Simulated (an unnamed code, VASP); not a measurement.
One calculation of Al24H3NO36, two programs

```
CELL_PARAMETERS angstrom
9.51800 0.00000 0.00000
-4.75900 8.24283 0.00000
0.00000 0.00000 21.50635
ATOMIC_POSITIONS crystal
Al 0.00000 0.00000 0.21692
Al 0.33522 0.16677 0.30300
Al 0.99819 0.99912 0.35770
Al 0.33333 0.16667 0.11625
Al 0.16667 0.33333 0.19418
Al 0.16687 0.33561 0.31604
Al 0.00000 0.50000 0.21692
Al 0.33462 0.66513 0.30542
Al 0.99925 0.50033 0.36091
Al 0.33333 0.66667 0.11625
Al 0.16667 0.83333 0.19418
Al 0.16640 0.83315 0.31761
Al 0.50000 0.00000 0.21692
Al 0.83264 0.16705 0.30565
Al 0.50066 0.00051 0.36070
Al 0.83333 0.16667 0.11625
Al 0.66667 0.33333 0.19418
Al 0.66459 0.33518 0.31721
Al 0.50000 0.50000 0.21692
Al 0.82976 0.66526 0.30478
Al 0.51051 0.51125 0.38436
Al 0.83333 0.66667 0.11625
Al 0.66667 0.83333 0.19418
Al 0.66479 0.83069 0.31697
O 0.15312 0.00000 0.15521
O 0.00000 0.15312 0.15521
O 0.34688 0.34688 0.15521
O 0.49371 0.17562 0.35895
O 0.32888 0.32409 0.35800
O 0.18116 0.00785 0.35812
O 0.01004 0.33479 0.25841
O 0.16538 0.17635 0.25846
O 0.32080 0.48668 0.25744
O 0.15312 0.50000 0.15521
O 0.00000 0.65312 0.15521
O 0.34688 0.84688 0.15521
O 0.49487 0.67311 0.35800
O 0.32492 0.81981 0.35882
O 0.17997 0.50446 0.35939
O 0.01103 0.83592 0.25879
O 0.16464 0.67584 0.25860
O 0.32345 0.98810 0.25802
O 0.65312 0.00000 0.15521
O 0.50000 0.15312 0.15521
O 0.84688 0.34688 0.15521
O 0.99766 0.17746 0.35889
O 0.82306 0.32007 0.35887
O 0.68069 0.00438 0.35887
O 0.51093 0.33270 0.25688
O 0.66424 0.17534 0.25870
O 0.82349 0.48874 0.25811
O 0.65312 0.50000 0.15521
O 0.50000 0.65312 0.15521
O 0.84688 0.84688 0.15521
O 0.99419 0.67582 0.35883
O 0.82277 0.81831 0.35910
O 0.67761 0.50594 0.35742
O 0.51109 0.83526 0.25831
O 0.66672 0.67949 0.25641
O 0.82596 0.99042 0.25911
N 0.42404 0.41193 0.46210
H 0.32860 0.31275 0.41270
H 0.36783 0.45390 0.49058
H 0.48176 0.36699 0.48820
```

Alike in both runs: task single point; functional PBEsol; k mesh 1 × 1 × 1; occupations gaussian, width 0.03 eV; no spin polarisation.

|  | VASP | unnamed code |
| --- | --- | --- |
| version | VASP 6.6.1 | unnamed code |
| potentials or method | VASP PAW PBE potentials, release 64 (Al, O, N, H) | scalar-relativistic, plane waves, PAW |
| plane-wave cutoff (eV) | 520 | 420 |
| valence electrons in the cell | 296 | 296 |

|  | VASP | unnamed code | unnamed code less VASP |
| --- | --- | --- | --- |
| rms of the force components (eV/Å) | 1.175 | 1.180 | +0.0053 |

VASP's potentials were made for PBE, not for PBEsol.

Cost of the runs:

- unnamed code: 2.8 s of wall time on 1 NVIDIA H100 GPU, with 4 threads of an AMD EPYC 7R13 (Zen 3).

Each time is that of a single run on a host shared with other jobs, which can slow it. A run may also have computed things that aren't shown. The unnamed code was a development build.
